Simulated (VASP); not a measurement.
Wanted: the native input for a VASP 6.6.1 run.

* Task: single point
* Functional: PBE
* Potentials or basis: VASP PAW PBE potentials, release 64 (Al, N)
* Cutoff: 520 eV
* k mesh: 9 × 9 × 1
* Occupations: gaussian, width 0.1 eV
* Spin: no spin polarisation
* Dipole correction: yes
* Further INCAR settings: ALGO = Normal; EDIFF = 1e-06; NBANDS = 27

The structure of Al9N lies in POSCAR:

```
Al9N
1.0
    2.8535431553      0.0000000000      0.0000000000
   -1.4267715776      2.4712408633      0.0000000000
    0.0000000000      0.0000000000     34.2605581613
Al N
9 1
Direct
    0.3333333333      0.6666666667      0.1167523302
    0.0000000000      0.0000000000      0.1852090271
    0.6666666667      0.3333333333      0.2536657239
    0.0000000000      0.0000000000      0.3221224208
    0.3333333333      0.6666666667      0.3899858396
    0.0000000000      0.0000000000      0.4578168550
    0.6666666667      0.3333333333      0.5268325041
    0.0000000000      0.0000000000      0.5950901740
    0.3333333333      0.6666666667      0.6643370506
    0.6666666667      1.3333333333      0.6765388597
```

One way to write it, as run:

INCAR

```
ALGO = Normal ; DIPOL = 0.5 0.5 0.419
EDIFF = 1E-6 ; ENCUT = 520
GGA = PE ; IDIPOL = 3
ISIF = 2 ; ISMEAR = 0
LASPH = T ; LCHARG = F
LDIPOL = T ; LREAL = F
LWAVE = F ; NBANDS = 27
NELM = 80 ; PREC = Accurate
SIGMA = 0.1
```

KPOINTS

```
k-points
0
Gamma
  9 9 1
```

Potentials or basis: VASP PAW PBE potentials, release 64 (Al, N).

Launch:

```sh
$ cat potpaw_PBE.64/Al/POTCAR potpaw_PBE.64/N/POTCAR > POTCAR
$ mpirun -np 1 vasp_std > vasp.out
```

It gave:

```yaml
Largest_force: 0.737 eV/Å
Band_gap_on_the_k_mesh: zero (bands 16 and 17 overlap by 3.01 eV)
```

Wall time 7.7 min on 1 thread of Intel(R) Xeon(R) Platinum 8375C CPU @ 2.90GHz (Ice Lake), with other jobs on the host, peak memory 0.37 GiB.
